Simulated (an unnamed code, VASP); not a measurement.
## One calculation of BaTiO3, two programs

```
CELL_PARAMETERS angstrom
3.99405 0.00000 0.00000
0.00000 3.99405 0.00000
0.00000 0.00000 3.99405
ATOMIC_POSITIONS crystal
Ba 0.50000 0.50000 0.50000
Ti 0.00000 0.00000 0.00000
O 0.50000 0.00000 0.00000
O 0.00000 0.50000 0.00000
O 0.00000 0.00000 0.50000
```

Alike in both runs: task relaxation of cell and atoms; functional r2SCAN; k mesh 6 × 6 × 6; occupations gaussian, width 0.05 eV; no spin polarisation.

|  | VASP | unnamed code |
| --- | --- | --- |
| version | VASP 6.6.1 | unnamed code |
| potentials or method | VASP PAW PBE potentials, release 64 (Ba_sv, Ti_sv, O) | scalar-relativistic, plane waves, PAW |
| plane-wave cutoff (eV) | 660 | 500 |
| valence electrons in the cell | 40 | 40 |

|  | VASP | unnamed code | unnamed code less VASP |
| --- | --- | --- | --- |
| gap on the k mesh at the Fermi level, each at its own relaxed structure (eV) | 2.13 | 2.17 | +0.046 |
| relaxed volume (Å³/atom) | 12.87 | 12.74 | -0.127 |
| relaxed length of the cell vector where the two differ most in proportion (Å) | 4.007 | 3.994 | -0.0132 |

VASP's potentials were made for PBE, not for r2SCAN.

Neither program's run includes spin-orbit coupling.

Cost of the runs:

- unnamed code: 5 s of wall time on 4 threads of an Intel Xeon at 2.7 GHz, started by `dft run input.yaml --threads 4 --pin off --max-ram 10240MiB --backend cpu --events-out ev --progress --plain --runs-dir out`.

Each time is that of a single run on a shared host, so it is rough. The unnamed code's time covers its whole relaxation, of 2 steps. The unnamed code was a development build. These times show the scale of the cost.
